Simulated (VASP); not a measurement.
# Si3N4 (P31c) in VASP: single point with r2SCAN

Aim: the single point of Si3N4 with r2SCAN.

Program: VASP 6.6.1. These are calculated values, not measurements. Logs are shortened: lines on timing, memory, paths and dates and some standing lists are left out, and cuts for length are marked.

### Step 1. The cell of the first run

It takes space group P31c (No. 159, trigonal). The conventional cell has a = 7.752 Å, b = 7.752 Å, c = 5.619 Å, α = 90.00°, β = 90.00°, γ = 120.00°. Si (site symmetry 1) has 4 N at 1.73 to 1.75 Å within 2.3 Å. Si (site symmetry 1) has 4 N at 1.72 to 1.74 Å within 2.3 Å. N (site symmetry 1) has 3 Si at 1.74 to 1.75 Å within 2.3 Å. N (site symmetry 3) has 3 Si at 1.73 Å within 2.3 Å. Within 2.3 Å of N (site symmetry 1) lie 3 Si at 1.72 to 1.74 Å. Within 2.3 Å of N (site symmetry 3) lie 3 Si at 1.73 Å.

### Step 2. Single point, r2SCAN

The input, POSCAR:

```
Si3N4
1.0
    7.7523295384      0.0000000000      0.0000000000
   -3.8761647692      6.7137143188      0.0000000000
    0.0000000000      0.0000000000      5.6193093832
Si N
12 16
Direct
    0.0820409081      0.5695713112      0.1963076213
    0.4875304031      0.9179590919      0.1963076213
    0.9137212673      0.1671593706      0.9884820890
    0.5695713112      0.0820409081      0.6963076213
    0.0862787327      0.2534381033      0.4884820890
    0.1671593706      0.9137212673      0.4884820890
    0.4304286888      0.5124695969      0.1963076213
    0.7465618967      0.8328406294      0.4884820890
    0.9179590919      0.4875304031      0.6963076213
    0.5124695969      0.4304286888      0.6963076213
    0.8328406294      0.7465618967      0.9884820890
    0.2534381033      0.0862787327      0.9884820890
    0.3446659961      0.3902117556      0.4690321716
    0.0455457595      0.6553340039      0.4690321716
    0.3902117556      0.3446659961      0.9690321716
    0.6097882444      0.9544542405      0.4690321716
    0.0000000000      0.0000000000      0.9891472496
    0.9965865239      0.3148100526      0.7349236956
    0.0000000000      0.0000000000      0.4891472496
    0.6666666667      0.3333333333      0.6407436978
    0.6817764713      0.6851899474      0.2349236956
    0.6553340039      0.0455457595      0.9690321716
    0.9544542405      0.6097882444      0.9690321716
    0.3333333333      0.6666666667      0.1407436978
    0.0034134761      0.3182235287      0.2349236956
    0.3182235287      0.0034134761      0.7349236956
    0.6851899474      0.6817764713      0.7349236956
    0.3148100526      0.9965865239      0.2349236956
```

The input, INCAR.step1:

```
SYSTEM = Si3N4
PREC = Accurate
ENCUT = 520
ISMEAR = 0
SIGMA = 0.01
LREAL = Auto
LASPH = .True.
NELM = 80
NBANDS = 84
GGA = PE
ALGO = Normal
EDIFF = 1E-4
LWAVE = .True.
LCHARG = .False.
```

The input, INCAR.step2:

```
SYSTEM = Si3N4
PREC = Accurate
ENCUT = 520
EDIFF = 1E-6
ISMEAR = 0
SIGMA = 0.01
LREAL = Auto
LASPH = .True.
NELM = 80
ALGO = Normal
ISIF = 2
LWAVE = .False.
LCHARG = .False.
METAGGA = R2SCAN
LMIXTAU = .True.
NBANDS = 84
ISTART = 1
```

The input, KPOINTS:

```
Automatic mesh
0
Gamma
  6 6 4
  0 0 0
```

Potentials or basis: VASP PAW PBE potentials, release 64 (Si, N).

Started as:

```
cat potpaw_PBE.64/Si/POTCAR potpaw_PBE.64/N/POTCAR > POTCAR
cp INCAR.step1 INCAR
mpirun -np 1 vasp_std > vasp.out
cp INCAR.step2 INCAR
mpirun -np 1 vasp_std > vasp.out
```

OUTCAR:

```text
SYSTEM = Si3N4
   PREC = Accurate
   ENCUT = 520
   EDIFF = 1E-6
   ISMEAR = 0
   LREAL = Auto
   LASPH = .True.
   NELM = 80
   ISIF = 2
   METAGGA = R2SCAN
   ISTART = 1

 ion  position               nearest neighbor table
   1  0.082  0.570  0.196-  24 1.73  23 1.74  25 1.74  14 1.75   6 2.91   7 2.95   2 2.95   3 2.95
                             5 2.96   9 3.02   9 3.02  11 3.10
   2  0.488  0.918  0.196-  24 1.73  22 1.74  28 1.74  16 1.75   8 2.91   1 2.95   7 2.95  12 2.95
                             6 2.96   4 3.02   4 3.02   3 3.10
   3  0.914  0.167  0.988-  25 1.72  17 1.73  18 1.74  22 1.74   4 2.91   1 2.95   9 2.96  12 3.00
                            11 3.00   5 3.04   5 3.04   2 3.10
   4  0.570  0.082  0.696-  20 1.73  16 1.74  26 1.74  22 1.75   3 2.91  10 2.95   9 2.95   6 2.95
                            12 2.96   2 3.02   2 3.02   8 3.10
   5  0.086  0.253  0.488-  18 1.72  19 1.73  25 1.74  13 1.74   7 2.91   9 2.95   1 2.96   6 3.00
                             8 3.00   3 3.04   3 3.04  10 3.10
   6  0.167  0.914  0.488-  26 1.72  19 1.73  28 1.74  14 1.74   1 2.91   4 2.95   2 2.96   8 3.00
                             5 3.00  12 3.04  12 3.04   9 3.10
   7  0.430  0.512  0.196-  24 1.73  15 1.74  21 1.74  13 1.75   5 2.91   1 2.95   2 2.95  11 2.95
                             8 2.96  10 3.02  10 3.02  12 3.10
   8  0.747  0.833  0.488-  27 1.72  19 1.73  21 1.74  16 1.74   2 2.91  10 2.95   7 2.96   6 3.00
                             5 3.00  11 3.04  11 3.04   4 3.10
   9  0.918  0.488  0.696-  20 1.73  14 1.74  18 1.74  23 1.75  11 2.91  10 2.95   4 2.95   5 2.95
[... 9 lines left out ...]
  15  0.390  0.345  0.969-   7 1.74  12 1.74  10 1.75
  16  0.610  0.954  0.469-   4 1.74   8 1.74   2 1.75
  17  0.000  0.000  0.989-  12 1.73   3 1.73  11 1.73
  18  0.997  0.315  0.735-   5 1.72   3 1.74   9 1.74
[... 8 lines left out ...]
  27  0.685  0.682  0.735-   8 1.72  11 1.74  10 1.74
  28  0.315  0.997  0.235-  12 1.72   6 1.74   2 1.74

  LATTYP: Found a hexagonal cell.
 ALAT       =     7.7523295384
 C/A-ratio  =     0.7248542977

  Lattice vectors:

 A1 = (   7.7523295384,   0.0000000000,   0.0000000000)
 A2 = (  -3.8761647692,   6.7137143188,   0.0000000000)
 A3 = (   0.0000000000,   0.0000000000,   5.6193093832)

Analysis of symmetry for initial positions (statically):
=====================================================================
 Subroutine PRICEL returns:
 Original cell was already a primitive cell.

 Routine SETGRP: Setting up the symmetry group for a
 hexagonal supercell.

 Subroutine GETGRP returns: Found  6 space group operations
 (whereof  3 operations were pure point group operations)
 out of a pool of 24 trial point group operations.

The static configuration has the point symmetry C_3 .
 The point group associated with its full space group is C_3v.

Analysis of symmetry for dynamics (positions and initial velocities):
=====================================================================
 Subroutine PRICEL returns:
 Original cell was already a primitive cell.

 Routine SETGRP: Setting up the symmetry group for a
 hexagonal supercell.

 Subroutine GETGRP returns: Found  6 space group operations
 (whereof  3 operations were pure point group operations)
 out of a pool of 24 trial point group operations.

The dynamic configuration has the point symmetry C_3 .
 The point group associated with its full space group is C_3v.

 Subroutine INISYM returns: Found  6 space group operations
 (whereof  3 operations are pure point group operations),
 and found     1 'primitive' translations

----------------------------------------------------------------------------------------

                                     Primitive cell

  volume of cell :     292.4678

  direct lattice vectors                    reciprocal lattice vectors
     7.752329538  0.000000000  0.000000000     0.128993484  0.074474423  0.000000000
    -3.876164769  6.713714319  0.000000000     0.000000000  0.148948846  0.000000000
     0.000000000  0.000000000  5.619309383     0.000000000  0.000000000  0.177957812

  length of vectors
     7.752329538  7.752329538  5.619309383     0.148948846  0.148948846  0.177957812

  position of ions in fractional coordinates (direct lattice)
     0.082040908  0.569571311  0.196307621
     0.487530403  0.917959092  0.196307621
     0.913721267  0.167159371  0.988482089
     0.569571311  0.082040908  0.696307621
     0.086278733  0.253438103  0.488482089
     0.167159371  0.913721267  0.488482089
[... 20 lines left out ...]
     0.685189947  0.681776471  0.734923696
     0.314810053  0.996586524  0.234923696

  ion indices of the primitive-cell ions
   primitive index   ion index
                 1           1
                 2           2
                 3           3
                 4           4
                 5           5
                 6           6
[... 20 lines left out ...]
                27          27
                28          28

----------------------------------------------------------------------------------------

 KPOINTS: Automatic mesh

Automatic generation of k-mesh.
 Grid dimensions read from file:
 generate k-points for:    6    6    4

 Generating k-lattice:

  Cartesian coordinates                     Fractional coordinates (reciprocal lattice)
     0.021498914  0.012412404  0.000000000     0.166666667 -0.000000000  0.000000000
     0.000000000  0.024824808  0.000000000     0.000000000  0.166666667  0.000000000
     0.000000000  0.000000000  0.044489453     0.000000000  0.000000000  0.250000000

  Length of vectors
     0.024824808  0.024824808  0.044489453

  Shift w.r.t. Gamma in fractional coordinates (k-lattice)
     0.000000000  0.000000000  0.000000000

 Subroutine IBZKPT returns following result:
 ===========================================

 Found     24 irreducible k-points:

 Following reciprocal coordinates:
            Coordinates               Weight
  0.000000  0.000000  0.000000      1.000000
  0.166667  0.000000  0.000000      6.000000
  0.333333  0.000000  0.000000      6.000000
  0.500000  0.000000  0.000000      3.000000
  0.166667  0.166667  0.000000      6.000000
  0.333333  0.166667  0.000000     12.000000
[... 16 lines left out ...]
  0.333333  0.166667  0.500000     12.000000
  0.333333  0.333333  0.500000      2.000000
   k-points           NKPTS =     24   k-points in BZ     NKDIM =     24   number of bands    NBANDS=     84
   number of dos      NEDOS =    301   number of ions     NIONS =     28
   total plane-waves  NPLWV = 151200
   dimension x,y,z NGX =    60 NGY =   60 NGZ =   42
   dimension x,y,z NGXF=   120 NGYF=  120 NGZF=   84
   ions per type =              12  16
   NGX,Y,Z   is equivalent  to a cutoff of  12.87, 12.87, 12.43 a.u.
   NGXF,Y,Z  is equivalent  to a cutoff of  25.73, 25.73, 24.85 a.u.
 SYSTEM =  Si3N4
   PREC   = accura    normal or accurate (medium, high low for compatibility)
   ISTART =      1    job   : 0-new  1-cont  2-samecut
   ICHARG =      0    charge: 1-file 2-atom 10-const
   ISPIN  =      1    spin polarized calculation?
   LNONCOLLINEAR =      F non collinear calculations
   LSORBIT =      F    spin-orbit coupling
   LASPH  =      T    aspherical Exc in radial PAW
   ENCUT  =  520.0 eV  38.22 Ry    6.18 a.u.  14.41 14.41 10.45*2*pi/ulx,y,z
   NELM   =     80;   NELMIN=  2; NELMDL=  0     # of ELM steps
   EDIFF  = 0.1E-05   stopping-criterion for ELM
   LREAL  =      T    real-space projection
   EDIFFG = 0.1E-04   stopping-criterion for IOM
   NSW    =      0    number of steps for IOM
   IBRION =     -1    ionic relax: 0-MD 1-quasi-New 2-CG
   NFREE  =      0    steps in history (QN), initial steepest desc. (CG)
   ISIF   =      2    stress and relaxation
   ISYM   =      2    0-nonsym 1-usesym 2-fastsym
   POTIM  = 0.5000    time-step for ionic-motion
   TEBEG  =    0.0;   TEEND  =   0.0 temperature during run
   PSTRESS=    0.0 pullay stress
   NELECT =     128.0000    total number of electrons
   NUPDOWN=      -1.0000    fix difference up-down
   EMIN   =  10.00;   EMAX   =-10.00  energy-range for DOS
   EFERMI =   0.00;   METHOD = LEGACY
   ISMEAR =     0;   SIGMA  =   0.01  broadening in eV -4-tet -1-fermi 0-gaus
   EFERMI_NEDOS =   21; number of points for ismear=-14 and -15
   IALGO  =     38    algorithm
   IMIX   =      4    mixing-type and parameters
     AMIX     =   0.40;   BMIX     =  1.00
     AMIX_MAG =   1.60;   BMIX_MAG =  1.00
  volume/ion in A,a.u.               =      10.45        70.49
  Fermi-wavevector in a.u.,A,eV,Ry     =   1.242946  2.348827 21.019830  1.544914
  Thomas-Fermi vector in A             =   2.377278
   LORBIT       =      0    0 simple, 1 ext, 2 COOP (PROOUT), +10 PAW based schemes
   METAGGA = R2SCAN    functional components
   LHFCALC =     F    Hartree Fock is set to
   AEXX    =    0.0000 exact exchange contribution
   IVDW    =     0    specifies the selected vdW correction
   LEPSILON=     F    determine dielectric tensor
   LRPA    =     F    only Hartree local field effects (RPA)
 non-spin polarized calculation
 Gauss-broadening in eV      SIGMA  =   0.01
  energy-cutoff  :      520.00
  volume of cell :      292.47
 maximum number of plane-waves:      7897
 NGX is ok and might be reduce to    60
   NGX = 29   NGY = 29   NGZ = 21

 number of electron     128.0000000 magnetization

 Free energy of the ion-electron system (eV)
  ---------------------------------------------------
  ext. energy  EPLUGINS =         0.00000000
  ---------------------------------------------------
  free energy    TOTEN  =      -288.24919365 eV

  energy without entropy =     -288.24919365  energy(sigma->0) =     -288.24919365

 E-fermi :   6.3460     XC(G=0): -11.3412

 val. band max:        6.2407345561   @ k =   0.3333   0.3333   0.0000
 cond. band min:      11.5779963724   @ k =   0.0000   0.0000   0.0000
 fundamental gap:      5.3372618164
 Fermi energy:         6.3460276353

 k-point     1 :       0.0000    0.0000    0.0000
  band No.  band energies     occupation
      1     -12.7328      2.00000
      2     -11.1425      2.00000
      3     -11.1425      2.00000
      4     -10.6680      2.00000
      5     -10.6680      2.00000
      6     -10.6071      2.00000
[... 1885 lines left out ...]
     75      13.9283      0.00000
     76      14.2065      0.00000
 [bands above 76 left out]

------------------------ aborting loop because EDIFF is reached ----------------------------------------

  FORCE on cell =-STRESS in cart. coord.  units (eV):
  Direction    XX          YY          ZZ          XY          YZ          ZX
  --------------------------------------------------------------------------------------
  -------------------------------------------------------------------------------------
  Total       -0.2635664     -0.2635664     -0.3691580      0.0000000      0.0000000      0.0000000
  in kB       -1.4438516     -1.4438516     -2.0222965      0.0000000      0.0000000      0.0000000
  external PRESSURE =      -1.6366665 kB  Pullay stress =       0.0000000 kB

 VOLUME and BASIS-vectors are now :
 -----------------------------------------------------------------------------
  energy-cutoff  :      520.00
  volume of cell :      292.47
      direct lattice vectors                 reciprocal lattice vectors
     7.752329538  0.000000000  0.000000000     0.128993484  0.074474423  0.000000000
    -3.876164769  6.713714319  0.000000000     0.000000000  0.148948846  0.000000000
     0.000000000  0.000000000  5.619309383     0.000000000  0.000000000  0.177957812

 POSITION                                       TOTAL-FORCE (eV/Angst)
 -----------------------------------------------------------------------------------
     -1.57174      3.82394      1.10311        -0.008008     -0.005218     -0.004884
      0.22134      6.16292      1.10311        -0.000515      0.009544     -0.004884
      6.43553      1.12226      5.55459         0.006006     -0.000291      0.002180
      4.09750      0.55080      3.91277        -0.000515     -0.009544     -0.004884
     -0.31351      1.70151      2.74493        -0.002751     -0.005347      0.002180
     -2.24586      6.13446      2.74493        -0.003255      0.005056      0.002180
[... 20 lines left out ...]
      2.66914      4.57725      4.12976         0.001516      0.003247     -0.002804
     -1.42242      6.69080      1.32011        -0.003570      0.000311     -0.002804
 -----------------------------------------------------------------------------------
    total drift:                                0.000006      0.000010      0.002630

  FREE ENERGIE OF THE ION-ELECTRON SYSTEM (eV)
  ---------------------------------------------------
  free  energy   TOTEN  =      -288.2491936542 eV

  energy  without entropy=     -288.2491936542  energy(sigma->0) =     -288.24919365
```

It took 25 min on 1 thread of Intel Xeon 6975P-C (Granite Rapids), shared host; peak memory 0.64 GiB.

What came out:

```
Free energy            : -288.2492 eV
Pressure               : -0.2 GPa
Largest force          : 0.011 eV/Å
Band gap on the k mesh : 5.34 eV (least direct gap 5.40 eV)
```

Forces in eV/Å, atoms in the order of the input:
```
Si  -0.008 -0.005 -0.005
Si  -0.001  0.010 -0.005
Si   0.006  0.000  0.002
Si  -0.001 -0.010 -0.005
Si  -0.003 -0.005  0.002
Si  -0.003  0.005  0.002
Si   0.009 -0.004 -0.005
Si   0.006  0.000  0.002
Si   0.009  0.004 -0.005
Si  -0.008  0.005 -0.005
Si  -0.003  0.005  0.002
Si  -0.003 -0.005  0.002
N    0.003 -0.002  0.005
N   -0.003 -0.002  0.005
N   -0.003  0.002  0.005
N    0.000  0.003  0.005
N    0.000  0.000  0.000
N    0.002 -0.003 -0.003
N    0.000  0.000  0.000
N    0.000  0.000  0.002
N    0.002  0.003 -0.003
N    0.000 -0.003  0.005
N    0.003  0.002  0.005
N    0.000  0.000  0.002
N    0.002 -0.003 -0.003
N   -0.004  0.000 -0.003
N    0.002  0.003 -0.003
N   -0.004  0.000 -0.003
```

Caveat: the PAW data sets were made with another functional, which shifts forces and pressure a little. A k mesh can miss the band edges.
